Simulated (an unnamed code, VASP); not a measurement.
## Na2C: VASP beside the unnamed code

```
CELL_PARAMETERS angstrom
0.00000 2.73748 2.73748
2.73748 0.00000 2.73748
2.73748 2.73748 0.00000
ATOMIC_POSITIONS crystal
C 0.00000 0.00000 0.00000
Na 0.25000 0.25000 0.25000
Na 0.75000 0.75000 0.75000
```

Alike in both runs: task single point; functional PBE; k mesh 6 × 6 × 6; no spin polarisation.

|  | VASP | unnamed code |
| --- | --- | --- |
| version | VASP 6.6.1 | unnamed code |
| potentials or method | VASP PAW PBE potentials, release 64 (C, Na_pv), cutoff 600 eV | PAW plane waves |
| occupations | methfessel-paxton of order 1, width 0.014 eV | cold, width 0.014 eV |
| valence electrons in the cell | 18 | 22 |

|  | VASP | unnamed code | unnamed code less VASP |
| --- | --- | --- | --- |
| gap on the k mesh at the Fermi level (eV) | none | none | - |
| pressure (GPa) | 20.6 | 20.4 | -0.19 |

A gap of «none» marks a metal or a gap that the smearing closes. VASP's potentials hold 18 valence electrons a cell and the unnamed code's 22, so a difference there can come from the potentials and not from the codes.

Time and hardware:

- unnamed code: 0.97 s of wall time on 1 thread of an Arm Neoverse V1, started by `dft run input.yaml --threads 1 --pin off --max-ram 2560MiB --backend cpu --events-out ev --progress --plain --runs-dir out`.

Each time is that of a single run on a shared host, so it is rough. A run may also have computed things that aren't shown. The unnamed code was a development build. These times show the scale of the cost.
